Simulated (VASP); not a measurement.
# MgO in VASP: single point with PBE

Aim: the single point of MgO with PBE.

Everything below comes from runs of VASP 6.6.1. Logs are shortened: lines on timing, memory, paths and dates and some standing lists are left out, and cuts for length are marked.

## Step 1: The cell of the first run

The cell holds a slab with vacuum, 12 atoms: a = 3.008 Å, b = 3.008 Å, c = 31.188 Å, α = 90.00°, β = 90.00°, γ = 90.00°.

## Step 2: Single point, PBE

Contents of INCAR:

```
SYSTEM = MgO
ALGO = Normal ; DIPOL = 0.5 0.5 0.363
EDIFF = 1E-6 ; ENCUT = 520
GGA = PE ; GGA_COMPAT = .FALSE.
IDIPOL = 3 ; ISIF = 2
ISMEAR = 0 ; LASPH = .TRUE.
LCHARG = .FALSE. ; LDIPOL = .TRUE.
LREAL = .FALSE. ; LWAVE = .FALSE.
NBANDS = 36 ; NELM = 120
NELMDL = -8 ; PREC = Accurate
SIGMA = 0.05
```

Contents of KPOINTS:

```
k-points
0
G
  12 12 1
  0 0 0
```

Contents of POSCAR:

```
MgO
1.0
    3.0083412162      0.0000000000      0.0000000000
    0.0000000000      3.0083412162      0.0000000000
    0.0000000000      0.0000000000     31.1879923385
Mg O
6 6
Direct
    0.0000000000      0.0000000000      0.1931266496
    0.5000000000      0.5000000000      0.2604127405
    1.0000000000      1.0000000000      0.3287911954
    0.5000000000      0.5000000000      0.3969743113
    1.0000000000      1.0000000000      0.4651795923
    0.5000000000      0.5000000000      0.5335755069
    0.5000000000      0.5000000000      0.1915507624
    0.0000000000      1.0000000000      0.2606764607
    0.5000000000      0.5000000000      0.3287478907
    0.0000000000      1.0000000000      0.3969777735
    0.5000000000      0.5000000000      0.4651965520
    0.0000000000      0.0000000000      0.5333679970
```

Potentials or basis: VASP PAW PBE potentials, release 64 (Mg, O).

Run with:

```bash
$ cat potpaw_PBE.64/Mg/POTCAR potpaw_PBE.64/O/POTCAR > POTCAR
$ mpirun -np 1 vasp_std > vasp.out
```

OUTCAR:

```text
SYSTEM = MgO
   EDIFF = 1E-6
   ENCUT = 520
   GGA = PE
   ISIF = 2
   ISMEAR = 0
   LASPH = .TRUE.
   LREAL = .FALSE.
   NELM = 120
   NELMDL = -8
   PREC = Accurate

 ion  position               nearest neighbor table
   1  0.000  0.000  0.193-   8 2.11   7 2.13   7 2.13   7 2.13   7 2.13   2 2.99   2 2.99   2 2.99
                             2 2.99
   2  0.500  0.500  0.260-   8 2.13   8 2.13   8 2.13   8 2.13   9 2.13   7 2.15   1 2.99   1 2.99
                             1 2.99   1 2.99   3 3.01   3 3.01   3 3.01   3 3.01
   3  0.000  0.000  0.329-   8 2.12  10 2.13   9 2.13   9 2.13   9 2.13   9 2.13   4 3.01   4 3.01
                             4 3.01   4 3.01   2 3.01   2 3.01   2 3.01   2 3.01
   4  0.500  0.500  0.397-  10 2.13  10 2.13  10 2.13  10 2.13  11 2.13   9 2.13   3 3.01   3 3.01
                             3 3.01   3 3.01   5 3.01   5 3.01   5 3.01   5 3.01
   5  0.000  0.000  0.465-  12 2.13  10 2.13  11 2.13  11 2.13  11 2.13  11 2.13   4 3.01   4 3.01
                             4 3.01   4 3.01   6 3.01   6 3.01   6 3.01   6 3.01
   6  0.500  0.500  0.534-  12 2.13  12 2.13  12 2.13  12 2.13  11 2.13   5 3.01   5 3.01   5 3.01
                             5 3.01
   7  0.500  0.500  0.192-   1 2.13   1 2.13   1 2.13   1 2.13   2 2.15
   8  0.000  0.000  0.261-   1 2.11   3 2.12   2 2.13   2 2.13   2 2.13   2 2.13
   9  0.500  0.500  0.329-   3 2.13   3 2.13   3 2.13   3 2.13   4 2.13   2 2.13
  10  0.000  0.000  0.397-   3 2.13   5 2.13   4 2.13   4 2.13   4 2.13   4 2.13
  11  0.500  0.500  0.465-   5 2.13   5 2.13   5 2.13   5 2.13   4 2.13   6 2.13
  12  0.000  0.000  0.533-   5 2.13   6 2.13   6 2.13   6 2.13   6 2.13

  LATTYP: Found a simple tetragonal cell.
 ALAT       =     3.0083412162
 C/A-ratio  =    10.3671725038

  Lattice vectors:

 A1 = (   3.0083412162,   0.0000000000,   0.0000000000)
 A2 = (   0.0000000000,   3.0083412162,   0.0000000000)
 A3 = (   0.0000000000,   0.0000000000,  31.1879923385)

Analysis of symmetry for initial positions (statically):
=====================================================================
 Subroutine PRICEL returns:
 Original cell was already a primitive cell.

 Routine SETGRP: Setting up the symmetry group for a
 simple tetragonal supercell.

 Subroutine GETGRP returns: Found  8 space group operations
 (whereof  8 operations were pure point group operations)
 out of a pool of 16 trial point group operations.

The static configuration has the point symmetry C_4v.

Analysis of symmetry for dynamics (positions and initial velocities):
=====================================================================
 Subroutine PRICEL returns:
 Original cell was already a primitive cell.

 Routine SETGRP: Setting up the symmetry group for a
 simple tetragonal supercell.

 Subroutine GETGRP returns: Found  8 space group operations
 (whereof  8 operations were pure point group operations)
 out of a pool of 16 trial point group operations.

The dynamic configuration has the point symmetry C_4v.

 Subroutine INISYM returns: Found  8 space group operations
 (whereof  8 operations are pure point group operations),
 and found     1 'primitive' translations

----------------------------------------------------------------------------------------

                                     Primitive cell

  volume of cell :     282.2550

  direct lattice vectors                    reciprocal lattice vectors
     3.008341216  0.000000000  0.000000000     0.332409101  0.000000000  0.000000000
     0.000000000  3.008341216  0.000000000     0.000000000  0.332409101  0.000000000
     0.000000000  0.000000000 31.187992338     0.000000000  0.000000000  0.032063622

  length of vectors
     3.008341216  3.008341216 31.187992338     0.332409101  0.332409101  0.032063622

  position of ions in fractional coordinates (direct lattice)
     0.000000000  0.000000000  0.193126650
     0.500000000  0.500000000  0.260412741
     0.000000000  0.000000000  0.328791195
     0.500000000  0.500000000  0.396974311
     0.000000000  0.000000000  0.465179592
     0.500000000  0.500000000  0.533575507
     0.500000000  0.500000000  0.191550762
     0.000000000  0.000000000  0.260676461
     0.500000000  0.500000000  0.328747891
     0.000000000  0.000000000  0.396977773
[... 32 lines left out ...]

  Length of vectors
     0.027700758  0.027700758  0.032063622

  Shift w.r.t. Gamma in fractional coordinates (k-lattice)
     0.000000000  0.000000000  0.000000000

 Subroutine IBZKPT returns following result:
 ===========================================

 Found     28 irreducible k-points:

 Following reciprocal coordinates:
            Coordinates               Weight
  0.000000  0.000000  0.000000      1.000000
  0.083333  0.000000  0.000000      4.000000
  0.166667  0.000000  0.000000      4.000000
  0.250000  0.000000  0.000000      4.000000
  0.333333  0.000000  0.000000      4.000000
  0.416667  0.000000  0.000000      4.000000
[... 16 lines left out ...]
  0.333333  0.333333  0.000000      4.000000
  0.416667  0.333333  0.000000      8.000000
 [... further k-points ...]
   k-points           NKPTS =     28   k-points in BZ     NKDIM =     28   number of bands    NBANDS=     36
   number of dos      NEDOS =    301   number of ions     NIONS =     12
   total plane-waves  NPLWV = 138240
   dimension x,y,z NGX =    24 NGY =   24 NGZ =  240
   dimension x,y,z NGXF=    48 NGYF=   48 NGZF=  480
   ions per type =               6   6
   NGX,Y,Z   is equivalent  to a cutoff of  13.26, 13.26, 12.79 a.u.
   NGXF,Y,Z  is equivalent  to a cutoff of  26.53, 26.53, 25.59 a.u.
 SYSTEM =  MgO
   PREC   = accura    normal or accurate (medium, high low for compatibility)
   ISTART =      0    job   : 0-new  1-cont  2-samecut
   ICHARG =      2    charge: 1-file 2-atom 10-const
   ISPIN  =      1    spin polarized calculation?
   LNONCOLLINEAR =      F non collinear calculations
   LSORBIT =      F    spin-orbit coupling
   LASPH  =      T    aspherical Exc in radial PAW
   ENCUT  =  520.0 eV  38.22 Ry    6.18 a.u.   5.59  5.59 57.99*2*pi/ulx,y,z
   NELM   =    120;   NELMIN=  2; NELMDL= -8     # of ELM steps
   EDIFF  = 0.1E-05   stopping-criterion for ELM
   LREAL  =      F    real-space projection
   EDIFFG = 0.1E-04   stopping-criterion for IOM
   NSW    =      0    number of steps for IOM
   IBRION =     -1    ionic relax: 0-MD 1-quasi-New 2-CG
   NFREE  =      0    steps in history (QN), initial steepest desc. (CG)
   ISIF   =      2    stress and relaxation
   ISYM   =      2    0-nonsym 1-usesym 2-fastsym
   POTIM  = 0.5000    time-step for ionic-motion
   TEBEG  =    0.0;   TEEND  =   0.0 temperature during run
   PSTRESS=    0.0 pullay stress
   NELECT =      48.0000    total number of electrons
   NUPDOWN=      -1.0000    fix difference up-down
   EMIN   =  10.00;   EMAX   =-10.00  energy-range for DOS
   EFERMI =   0.00;   METHOD = LEGACY
   ISMEAR =     0;   SIGMA  =   0.05  broadening in eV -4-tet -1-fermi 0-gaus
   EFERMI_NEDOS =   21; number of points for ismear=-14 and -15
   IALGO  =     38    algorithm
   IMIX   =      4    mixing-type and parameters
     AMIX     =   0.40;   BMIX     =  1.00
     AMIX_MAG =   1.60;   BMIX_MAG =  1.00
  volume/ion in A,a.u.               =      23.52       158.73
  Fermi-wavevector in a.u.,A,eV,Ry     =   0.907002  1.713984 11.192858  0.822652
  Thomas-Fermi vector in A             =   2.030757
   LORBIT       =      0    0 simple, 1 ext, 2 COOP (PROOUT), +10 PAW based schemes
   GGA     = PE    functional components
   LHFCALC =     F    Hartree Fock is set to
   AEXX    =    0.0000 exact exchange contribution
   IVDW    =     0    specifies the selected vdW correction
   LEPSILON=     F    determine dielectric tensor
   LRPA    =     F    only Hartree local field effects (RPA)
 non-spin polarized calculation
 Gauss-broadening in eV      SIGMA  =   0.05
  energy-cutoff  :      520.00
  volume of cell :      282.25
 maximum number of plane-waves:      7654
 NGX is ok and might be reduce to    24
   NGX = 11   NGY = 11   NGZ =115

 number of electron      48.0000004 magnetization

 dipolmoment           0.000000      0.000000     -0.024716 electrons x Angstroem

 Free energy of the ion-electron system (eV)
  ---------------------------------------------------
  ext. energy  EPLUGINS =         0.00000000
  ---------------------------------------------------
  free energy    TOTEN  =       -70.43387341 eV

  energy without entropy =      -70.43387341  energy(sigma->0) =      -70.43387341

 E-fermi :  -1.4804     XC(G=0):  -4.9794

 val. band max:       -1.7238254572   @ k =   0.0000   0.0000   0.0000
 cond. band min:       1.5146170451   @ k =   0.0000   0.0000   0.0000
 fundamental gap:      3.2384425023
 Fermi energy:        -1.4803918327

 k-point     1 :       0.0000    0.0000    0.0000
  band No.  band energies     occupation
      1     -18.7224      2.00000
      2     -18.4774      2.00000
      3     -18.1188      2.00000
      4     -17.7414      2.00000
      5     -17.4622      2.00000
      6     -17.3391      2.00000
[... 925 lines left out ...]
     35       8.5339      0.00000
     36       8.6672      0.00000

 [... further k-points ...]

------------------------ aborting loop because EDIFF is reached ----------------------------------------

 vacuum level on the upper side and lower side of the slab       (xc-potential included)        -0.449         0.036

  FORCE on cell =-STRESS in cart. coord.  units (eV):
  Direction    XX          YY          ZZ          XY          YZ          ZX
  --------------------------------------------------------------------------------------
  -------------------------------------------------------------------------------------
  Total       -4.3452771     -4.3452771     -0.5058323      0.0000000      0.0000000      0.0000000
  in kB      -24.6653028    -24.6653028     -2.8712797      0.0000000      0.0000000      0.0000000
  external PRESSURE =     -17.4006284 kB  Pullay stress =       0.0000000 kB

 VOLUME and BASIS-vectors are now :
 -----------------------------------------------------------------------------
  energy-cutoff  :      520.00
  volume of cell :      282.25
      direct lattice vectors                 reciprocal lattice vectors
     3.008341216  0.000000000  0.000000000     0.332409101  0.000000000  0.000000000
     0.000000000  3.008341216  0.000000000     0.000000000  0.332409101  0.000000000
     0.000000000  0.000000000 31.187992338     0.000000000  0.000000000  0.032063622

 POSITION                                       TOTAL-FORCE (eV/Angst)
 -----------------------------------------------------------------------------------
      0.00000      0.00000      6.02323        -0.000000     -0.000000      0.028054
      1.50417      1.50417      8.12175        -0.000000     -0.000000      0.004779
      0.00000      0.00000     10.25434        -0.000000     -0.000000     -0.000518
      1.50417      1.50417     12.38083        -0.000000     -0.000000      0.001185
      0.00000      0.00000     14.50802        -0.000000     -0.000000     -0.001721
      1.50417      1.50417     16.64115        -0.000000     -0.000000     -0.536654
      1.50417      1.50417      5.97408        -0.000000     -0.000000     -0.001144
      0.00000      0.00000      8.12998        -0.000000     -0.000000      0.002322
      1.50417      1.50417     10.25299        -0.000000     -0.000000      0.000606
      0.00000      0.00000     12.38094        -0.000000     -0.000000     -0.002060
      1.50417      1.50417     14.50855         0.000000      0.000000      0.009058
      0.00000      0.00000     16.63468        -0.000000      0.000000      0.496093
 -----------------------------------------------------------------------------------
    total drift:                                0.000000     -0.000000     -0.000039

  FREE ENERGIE OF THE ION-ELECTRON SYSTEM (eV)
  ---------------------------------------------------
  free  energy   TOTEN  =       -70.4338734078 eV

  energy  without entropy=      -70.4338734078  energy(sigma->0) =      -70.43387341

 vacuum level on the upper side and lower side of the slab         2.848         3.341
```

It took 16 min on 1 thread of Oxide Virtual Turin-like, shared host; peak memory 0.45 GiB.

What came out:

```yaml
Free_energy: -70.4339 eV
Largest_force: 0.537 eV/Å
Band_gap_on_the_k_mesh: 3.24 eV
```

Forces in eV/Å, atoms in the order of the input:
```
Mg   0.000  0.000  0.028
Mg   0.000  0.000  0.005
Mg   0.000  0.000 -0.001
Mg   0.000  0.000  0.001
Mg   0.000  0.000 -0.002
Mg   0.000  0.000 -0.537
O    0.000  0.000 -0.001
O    0.000  0.000  0.002
O    0.000  0.000  0.001
O    0.000  0.000 -0.002
O    0.000  0.000  0.009
O    0.000  0.000  0.496
```
